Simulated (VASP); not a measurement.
Wanted: the native input for a VASP 6.6.1 run.

| Item | Value |
| --- | --- |
| Task | single point |
| Functional | PBE |
| Potentials or basis | VASP PAW PBE potentials, release 64 (Ga_d, P) |
| Cutoff | 520 eV |
| k mesh | 9 × 9 × 9 |
| Occupations | gaussian, width 0.05 eV |
| Spin | no spin polarisation |
| Dipole correction | no |
| Further INCAR settings | ALGO = Normal; EDIFF = 1e-06; NBANDS = 26 |

The structure of GaP lies in POSCAR:

```
GaP
1.0
    1.9072501042      1.1011513611      6.3188503993
   -1.9072501042      1.1011513611      6.3188503993
    0.0000000000     -2.2023027222      6.3188503992
Ga P
2 2
Direct
    0.4355841032      0.4355841032      0.4355841032
    0.5644158968      0.5644158968      0.5644158968
    0.0575077006      0.0575077006      0.0575077006
    0.9424922994      0.9424922994      0.9424922994
```

These files were run (other wordings do the same):

INCAR

```
PREC = Accurate ; ENCUT = 520
EDIFF = 1E-6 ; ISMEAR = 0
SIGMA = 0.05 ; LREAL = F
LASPH = T ; NELM = 80
ALGO = Normal ; ISIF = 2
LWAVE = F ; LCHARG = F
GGA = PE ; NBANDS = 26
```

KPOINTS

```
Automatic mesh
0
Gamma
  9 9 9
```

Potentials or basis: VASP PAW PBE potentials, release 64 (Ga_d, P).

The run is started by

```sh
$ cat potpaw_PBE.64/Ga_d/POTCAR potpaw_PBE.64/P/POTCAR > POTCAR
$ mpirun -np 1 vasp_std > vasp.out
```

It gave:

```yaml
Pressure: 4.3 GPa
Largest_force: 0.097 eV/Å
Band_gap_on_the_k_mesh: 0.88 eV (least direct gap 1.24 eV)
```

Caveat: the cell stands under pressure.

Run time: 4.4 min on 1 thread of AMD EPYC 9R14 (Zen 4) (shared host), peak memory 0.39 GiB.
